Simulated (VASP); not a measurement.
# Co (P6_3/mmc) in VASP: single point with PBE

Aim: the single point of Co with PBE.

All numbers are computed with VASP 6.6.1; they aren't measurements. Logs are shortened: lines on timing, memory, paths and dates and some standing lists are left out, and cuts for length are marked.

**1. The cell of the first run**

Symmetry: P6_3/mmc, No. 194, hexagonal system. The conventional cell has a = 2.505 Å, b = 2.505 Å, c = 4.171 Å, α = 90.00°, β = 90.00°, γ = 120.00°. Within 3.3 Å of Co (site symmetry -6m2) lie 12 Co at 2.51 to 2.54 Å.

**2. Single point, PBE, collinear spin, ferromagnetic start (z stretched by +2 %, then relaxed in part)**

INCAR reads:

```
SYSTEM = Co
PREC = Accurate
ENCUT = 520
EDIFF = 1E-6
ISMEAR = -1
SIGMA = 0.05
LREAL = .FALSE.
LASPH = .TRUE.
NELM = 150
ALGO = Normal
ISIF = 2
LWAVE = .FALSE.
LCHARG = .FALSE.
ISPIN = 2
MAGMOM = 2 2
LORBIT = 11
LMAXMIX = 4
GGA = PE
NBANDS = 20
```

KPOINTS reads:

```
Automatic mesh
0
G
  21 21 11
  0 0 0
```

POSCAR reads:

```
Co
1.0
    2.5054000000      0.0000000000      0.0000000000
   -1.2527000000      2.1697400466      0.0000000000
    0.0000000000      0.0000000000      4.1710860000
Co
2
Direct
    0.3333333333      0.6666666667      0.2500000000
    0.6666666667      0.3333333333      0.7500000000
```

Potentials or basis: VASP PAW PBE potentials, release 64 (Co).

The run is started by

```bash
cat potpaw_PBE.64/Co/POTCAR > POTCAR
mpirun -np 1 vasp_std > vasp.out
```

OUTCAR:

```text
SYSTEM = Co
   PREC = Accurate
   ENCUT = 520
   EDIFF = 1E-6
   ISMEAR = -1
   LREAL = .FALSE.
   LASPH = .TRUE.
   NELM = 150
   ISIF = 2
   ISPIN = 2
   LORBIT = 11
   GGA = PE

 ion  position               nearest neighbor table
   1  0.333  0.667  0.250-   2 2.54   2 2.54   2 2.54   2 2.54   2 2.54   2 2.54
   2  0.667  0.333  0.750-   1 2.54   1 2.54   1 2.54   1 2.54   1 2.54   1 2.54

  LATTYP: Found a hexagonal cell.
 ALAT       =     2.5054000000
 C/A-ratio  =     1.6648383492

  Lattice vectors:

 A1 = (   2.5054000000,   0.0000000000,   0.0000000000)
 A2 = (  -1.2527000000,   2.1697400466,   0.0000000000)
 A3 = (   0.0000000000,   0.0000000000,   4.1710860000)

Analysis of symmetry for initial positions (statically):
=====================================================================
 Subroutine PRICEL returns:
 Original cell was already a primitive cell.

 Routine SETGRP: Setting up the symmetry group for a
 hexagonal supercell.

 Subroutine GETGRP returns: Found 24 space group operations
 (whereof 12 operations were pure point group operations)
 out of a pool of 24 trial point group operations.

The static configuration has the point symmetry D_3d.
 The point group associated with its full space group is D_6h.

Analysis of symmetry for dynamics (positions and initial velocities):
=====================================================================
 Subroutine PRICEL returns:
 Original cell was already a primitive cell.

 Routine SETGRP: Setting up the symmetry group for a
 hexagonal supercell.

 Subroutine GETGRP returns: Found 24 space group operations
 (whereof 12 operations were pure point group operations)
 out of a pool of 24 trial point group operations.

The dynamic configuration has the point symmetry D_3d.
 The point group associated with its full space group is D_6h.

Analysis of structural, dynamic, and magnetic symmetry:
=====================================================================
 Subroutine PRICEL returns:
 Original cell was already a primitive cell.

 Routine SETGRP: Setting up the symmetry group for a
 hexagonal supercell.

 Subroutine GETGRP returns: Found 24 space group operations
 (whereof 12 operations were pure point group operations)
 out of a pool of 24 trial point group operations.

The overall configuration has the point symmetry D_3d.
 The point group associated with its full space group is D_6h.

 Subroutine INISYM returns: Found 24 space group operations
 (whereof 12 operations are pure point group operations),
 and found     1 'primitive' translations

----------------------------------------------------------------------------------------

                                     Primitive cell

  volume of cell :      22.6743

  direct lattice vectors                    reciprocal lattice vectors
     2.505400000  0.000000000  0.000000000     0.399137862  0.230442352  0.000000000
    -1.252700000  2.169740047  0.000000000     0.000000000  0.460884704  0.000000000
     0.000000000  0.000000000  4.171086000     0.000000000  0.000000000  0.239745716

  length of vectors
     2.505400000  2.505400000  4.171086000     0.460884704  0.460884704  0.239745716

  position of ions in fractional coordinates (direct lattice)
     0.333333333  0.666666667  0.250000000
     0.666666667  0.333333333  0.750000000

  ion indices of the primitive-cell ions
   primitive index   ion index
                 1           1
                 2           2

----------------------------------------------------------------------------------------

 KPOINTS: Automatic mesh

Automatic generation of k-mesh.
 Grid dimensions read from file:
 generate k-points for:   21   21   11

 Generating k-lattice:

  Cartesian coordinates                     Fractional coordinates (reciprocal lattice)
     0.019006565  0.010973445  0.000000000     0.047619048 -0.000000000  0.000000000
     0.000000000  0.021946891  0.000000000     0.000000000  0.047619048  0.000000000
     0.000000000  0.000000000  0.021795065     0.000000000  0.000000000  0.090909091

  Length of vectors
     0.021946891  0.021946891  0.021795065

  Shift w.r.t. Gamma in fractional coordinates (k-lattice)
     0.000000000  0.000000000  0.000000000

 Subroutine IBZKPT returns following result:
 ===========================================

 Found    288 irreducible k-points:

 Following reciprocal coordinates:
            Coordinates               Weight
  0.000000  0.000000  0.000000      1.000000
  0.047619 -0.000000  0.000000      6.000000
  0.095238 -0.000000  0.000000      6.000000
  0.142857 -0.000000  0.000000      6.000000
  0.190476 -0.000000  0.000000      6.000000
  0.238095 -0.000000  0.000000      6.000000
[... 16 lines left out ...]
  0.142857  0.095238  0.000000     12.000000
  0.190476  0.095238  0.000000     12.000000
 [... further k-points ...]
   k-points           NKPTS =    288   k-points in BZ     NKDIM =    288   number of bands    NBANDS=     20
   number of dos      NEDOS =    301   number of ions     NIONS =      2
   total plane-waves  NPLWV =  12800
   dimension x,y,z NGX =    20 NGY =   20 NGZ =   32
   dimension x,y,z NGXF=    40 NGYF=   40 NGZF=   64
   ions per type =               2
   NGX,Y,Z   is equivalent  to a cutoff of  13.27, 13.27, 12.75 a.u.
   NGXF,Y,Z  is equivalent  to a cutoff of  26.54, 26.54, 25.51 a.u.
 SYSTEM =  Co
   PREC   = accura    normal or accurate (medium, high low for compatibility)
   ISTART =      0    job   : 0-new  1-cont  2-samecut
   ICHARG =      2    charge: 1-file 2-atom 10-const
   ISPIN  =      2    spin polarized calculation?
   LNONCOLLINEAR =      F non collinear calculations
   LSORBIT =      F    spin-orbit coupling
   LASPH  =      T    aspherical Exc in radial PAW
   ENCUT  =  520.0 eV  38.22 Ry    6.18 a.u.   4.66  4.66  7.76*2*pi/ulx,y,z
   NELM   =    150;   NELMIN=  2; NELMDL= -5     # of ELM steps
   EDIFF  = 0.1E-05   stopping-criterion for ELM
   LREAL  =      F    real-space projection
   EDIFFG = 0.1E-04   stopping-criterion for IOM
   NSW    =      0    number of steps for IOM
   IBRION =     -1    ionic relax: 0-MD 1-quasi-New 2-CG
   NFREE  =      0    steps in history (QN), initial steepest desc. (CG)
   ISIF   =      2    stress and relaxation
   ISYM   =      2    0-nonsym 1-usesym 2-fastsym
   POTIM  = 0.5000    time-step for ionic-motion
   TEBEG  =    0.0;   TEEND  =   0.0 temperature during run
   PSTRESS=    0.0 pullay stress
   NELECT =      18.0000    total number of electrons
   NUPDOWN=      -1.0000    fix difference up-down
   EMIN   =  10.00;   EMAX   =-10.00  energy-range for DOS
   EFERMI =   0.00;   METHOD = LEGACY
   ISMEAR =    -1;   SIGMA  =   0.05  broadening in eV -4-tet -1-fermi 0-gaus
   EFERMI_NEDOS =   21; number of points for ismear=-14 and -15
   IALGO  =     38    algorithm
   IMIX   =      4    mixing-type and parameters
     AMIX     =   0.40;   BMIX     =  1.00
     AMIX_MAG =   1.60;   BMIX_MAG =  1.00
  volume/ion in A,a.u.               =      11.34        76.51
  Fermi-wavevector in a.u.,A,eV,Ry     =   1.515843  2.864529 31.263214  2.297781
  Thomas-Fermi vector in A             =   2.625313
   LORBIT       =     11    0 simple, 1 ext, 2 COOP (PROOUT), +10 PAW based schemes
   GGA     = PE    functional components
   LHFCALC =     F    Hartree Fock is set to
   AEXX    =    0.0000 exact exchange contribution
   IVDW    =     0    specifies the selected vdW correction
   LEPSILON=     F    determine dielectric tensor
   LRPA    =     F    only Hartree local field effects (RPA)
 spin polarized calculation
  energy-cutoff  :      520.00
  volume of cell :       22.67
 maximum number of plane-waves:       624
 NGX is ok and might be reduce to    20

 number of electron      17.9999998 magnetization       3.2982983

 Free energy of the ion-electron system (eV)
  ---------------------------------------------------
  ext. energy  EPLUGINS =         0.00000000
  ---------------------------------------------------
  free energy    TOTEN  =       -14.03738729 eV

  energy without entropy =      -14.02001165  energy(sigma->0) =      -14.02869947

 E-fermi :   9.6612     XC(G=0): -13.1479

 val. band max:        9.6570838832   @ k =   0.0476  -0.0000   0.0909
 cond. band min:       9.6615119182   @ k =   0.2381   0.0952   0.0909
 fundamental gap:      0.0044280350
 Fermi energy:         9.6611969852

 spin component 1

 k-point     1 :       0.0000    0.0000    0.0000
  band No.  band energies     occupation
      1       0.9943      1.00000
      2       4.6792      1.00000
      3       6.9539      1.00000
      4       7.1220      1.00000
      5       7.1220      1.00000
      6       7.3809      1.00000
[... 12 lines left out ...]
     19      35.3526      0.00000
     20      35.3526      0.00000
[... 507 lines left out ...]
 k-point    24 :       0.1905    0.0952    0.0000
  band No.  band energies     occupation
      1       3.0245      1.00000
      2       5.5883      1.00000
      3       6.2215      1.00000
      4       6.3795      1.00000
      5       7.0622      1.00000
      6       7.2015      1.00000
[... 12 lines left out ...]
     19      34.1388      0.00000
     20      35.0651      0.00000

 [... further k-points ...]

 spin component 2

 k-point     1 :       0.0000    0.0000    0.0000
  band No.  band energies     occupation
      1       0.9852      1.00000
      2       5.6068      1.00000
      3       8.5796      1.00000
      4       8.7875      1.00000
      5       8.7875      1.00000
      6       9.0938      0.99999
[... 12 lines left out ...]
     19      35.6312      0.00000
     20      35.6312      0.00000
[... 507 lines left out ...]
 k-point    24 :       0.1905    0.0952    0.0000
  band No.  band energies     occupation
      1       3.0558      1.00000
      2       6.7373      1.00000
      3       7.3641      1.00000
      4       7.8110      1.00000
      5       8.6433      1.00000
      6       8.9177      1.00000
[... 12 lines left out ...]
     19      34.3760      0.00000
     20      35.4503      0.00000

 [... further k-points ...]

------------------------ aborting loop because EDIFF is reached ----------------------------------------

  FORCE on cell =-STRESS in cart. coord.  units (eV):
  Direction    XX          YY          ZZ          XY          YZ          ZX
  --------------------------------------------------------------------------------------
  -------------------------------------------------------------------------------------
  Total       -0.8648335     -0.8648335     -1.8758198     -0.0000000     -0.0000000      0.0000000
  in kB      -61.1095596    -61.1095596   -132.5463477     -0.0000000     -0.0000000      0.0000000
  external PRESSURE =     -84.9218223 kB  Pullay stress =       0.0000000 kB

 VOLUME and BASIS-vectors are now :
 -----------------------------------------------------------------------------
  energy-cutoff  :      520.00
  volume of cell :       22.67
      direct lattice vectors                 reciprocal lattice vectors
     2.505400000  0.000000000  0.000000000     0.399137862  0.230442352  0.000000000
    -1.252700000  2.169740047  0.000000000     0.000000000  0.460884704  0.000000000
     0.000000000  0.000000000  4.171086000     0.000000000  0.000000000  0.239745716

 POSITION                                       TOTAL-FORCE (eV/Angst)
 -----------------------------------------------------------------------------------
     -0.00000      1.44649      1.04277         0.000000      0.000000      0.000000
      1.25270      0.72325      3.12831        -0.000000     -0.000000      0.000000
 -----------------------------------------------------------------------------------
    total drift:                               -0.000000      0.000000     -0.000000

  FREE ENERGIE OF THE ION-ELECTRON SYSTEM (eV)
  ---------------------------------------------------
  free  energy   TOTEN  =       -14.0373872931 eV

  energy  without entropy=      -14.0200116535  energy(sigma->0) =      -14.02869947

 total charge

# of ion       s       p       d       tot
------------------------------------------
    1        0.471   0.485   7.234   8.190
    2        0.471   0.485   7.234   8.190
--------------------------------------------------
tot          0.943   0.971  14.467  16.381

 magnetization (x)

# of ion       s       p       d       tot
------------------------------------------
    1       -0.014  -0.052   1.743   1.677
    2       -0.014  -0.052   1.743   1.677
--------------------------------------------------
tot         -0.027  -0.104   3.485   3.354
```

Run time: 4.2 min. Hardware: 1 thread of AMD EPYC (Zen 3), shared host; peak memory 0.26 GiB.

Results:

```yaml
Free_energy: -14.0374 eV
Pressure: -8.5 GPa
Net_moment: 3.30 μB per cell
Site_moments: Co +1.68 μB
Valence_electrons_inside_the_program's_atomic_spheres: Co 8.19
```

Levels at points of the mesh, in eV from the Fermi level:
Spin up:
```csv
k point,band 8,band 9,band 10,band 11,band 12,band 13,band 14,band 15
"(0.00, 0.00, 0.00)",-1.87,-1.87,-0.95,-0.95,-0.36,5.54,21.97,24.07
```
Spin down:
```csv
k point,band 3,band 4,band 5,band 6,band 7,band 8,band 9,band 10,band 11,band 12
"(0.00, 0.00, 0.00)",-1.08,-0.87,-0.87,-0.57,-0.57,-0.44,-0.02,-0.02,1.01,1.01
```

Caveat: the cell differs from its parent crystal (z stretched by +2 %, then relaxed in part); the stress differs along the axes, from -13 to -6 GPa.
